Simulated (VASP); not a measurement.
Crystal: GeW.

```
Ge W
1.0
     0.00000    2.67477    2.67477
     2.67477    0.00000    2.67477
     2.67477    2.67477    0.00000
Ge W
1 1
Direct
  0.75000 0.75000 0.75000
  0.00000 0.00000 0.00000
```

The cell was generated, and may not be a known phase.

```yaml
Program: VASP 6.6.1
Task: relaxation of cell and atoms
Functional: PBE
Potentials_or_basis: VASP PAW PBE potentials, release 64 (Ge_d, W_sv)
Cutoff: 500 eV
k_mesh: 6 × 6 × 6
Occupations: gaussian, width 0.1 eV
Spin: no spin polarisation
```

At the start: pressure 30.5 GPa; volume 19.14 Å³/atom.

Question: Where does the relaxation end?

Answer: Over 5 steps the energy falls by 327.5 meV/atom and the volume is 23.19 Å³/atom (+21.2 %); space group F-43m (No. 216, to 0.1 Å) before and after.

The path:
```tsv
step	energy change (eV)	largest force (eV/Å)	pressure (GPa)	volume (Å³)
1	0.0000	0.0000	30.54	38.27
2	0.3740	0.0000	-15.80	62.25
3	-0.6522	0.0000	-1.39	47.04
4	-0.6549	0.0000	-0.34	46.55
5	-0.6550	0.0000	0.06	46.37
```

Final structure:
```
CELL_PARAMETERS angstrom
0.00000 2.85152 2.85152
2.85152 0.00000 2.85152
2.85152 2.85152 0.00000
ATOMIC_POSITIONS crystal
Ge 0.75000 0.75000 0.75000
W 0.00000 0.00000 0.00000
```

Caveat: the volume moved by over 15 % at a fixed basis, so the end points are rough.

The PBE cell relaxation behind this (2 atoms in its input) took 2.1 min of wall time on one MPI rank of Intel Xeon 8481C. The command was `mpirun -np 1 vasp_std > vasp.out`. The host was shared with other jobs, which can slow a run.
